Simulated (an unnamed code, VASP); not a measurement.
**PbO2 in VASP and in the unnamed code**

The input INCAR:

```
SYSTEM = PbO2
PREC = Accurate
ENCUT = 600
EDIFF = 1E-6
ISMEAR = 0
SIGMA = 0.1
LREAL = .FALSE.
LASPH = .TRUE.
NELM = 100
ALGO = Normal
ISIF = 3
LWAVE = .FALSE.
LCHARG = .FALSE.
GGA = PE
IBRION = 2
NSW = 80
EDIFFG = -0.05
```

The input KPOINTS:

```
regular mesh
0
G
  6 6 4
  0 0 0
```

Contents of POSCAR:

```
PbO2
1.0
    3.3993638990      0.0000000000      0.0000000000
    0.0000000000      3.3993638990      0.0000000000
    0.0000000000      0.0000000000      4.9591068345
Pb O
2 4
Direct
    0.0000000000      0.0000000000      0.0000000000
    0.5000000000      0.5000000000      0.5000000000
    0.0000000000      0.5000000000      0.3071893779
    0.0000000000      0.5000000000      0.8071893779
    0.5000000000      0.0000000000      0.6928106221
    0.5000000000      0.0000000000      0.1928106221
```

Input for the unnamed code:

```yaml
crystal:
  lattice:
    - [3.399363899, 0.0, 0.0]
    - [0.0, 3.399363899, 0.0]
    - [0.0, 0.0, 4.9591068345]
  atoms:
    - { symbol: Pb, position: [0.0, 0.0, 0.0] }
    - { symbol: Pb, position: [0.5, 0.5, 0.5] }
    - { symbol: O, position: [0.0, 0.5, 0.3071893779] }
    - { symbol: O, position: [0.0, 0.5, 0.8071893779] }
    - { symbol: O, position: [0.5, 0.0, 0.6928106221] }
    - { symbol: O, position: [0.5, 0.0, 0.1928106221] }
basis:
  ecutwfc: 420
kpoints:
  mp_grid: { grid: [6, 6, 4] }
hamiltonian:
  xc: pbe
scf:
  occupations: { method: gaussian, width: 0.1 }
output:
  forces: true
  stress: true
  eigenvalues: true
relax:
  adjacent_minimum: "off"
  f_tol: 0.05
  max_steps: 60
  cell: { stress_tol: 0.5 }
```

Alike in both runs: task relaxation of cell and atoms; functional PBE; k mesh 6 × 6 × 4; occupations gaussian, width 0.1 eV; no spin polarisation.

|  | VASP | unnamed code |
| --- | --- | --- |
| version | VASP 6.6.1 | unnamed code |
| potentials or method | VASP PAW PBE potentials, release 64 (Pb_d, O), cutoff 600 eV | scalar-relativistic, plane waves, PAW |
| valence electrons in the cell | 52 | 52 |

VASP gave:

- gap on the k mesh at the Fermi level, each at its own relaxed structure (eV): none
- relaxed volume (Å³/atom): 13.61
- relaxed cell length with the largest relative difference (Å): 5.694

Task: Estimate the unnamed code's values.

Result: gap on the k mesh at the Fermi level, each at its own relaxed structure (eV): none; relaxed volume (Å³/atom): 13.70; relaxed cell length with the largest relative difference (Å): 5.753.

A gap of «none» marks a metal or a gap that the smearing closes.

Spin-orbit coupling is off throughout. Noted on VASP's run: the volume moved by over 15 %.

Time and hardware:

|  | VASP | unnamed code |
| --- | --- | --- |
| wall time | not given | 33 s |
| run on | 1 core | 1 thread |
| processor | Intel Xeon 6975P-C (Granite Rapids) | AMD EPYC 7R43 (Zen 3) |
| launch command | `mpirun -np 1 vasp_std > vasp.out` | `dft run input.yaml --threads 1 --pin off --max-ram 2560MiB --backend cpu --events-out ev --progress --plain --runs-dir out` |

Each run was timed once on a shared host, so it is rough. The unnamed code's time covers its whole relaxation, of 10 steps. The unnamed code was a development build. These times show the scale of the cost.
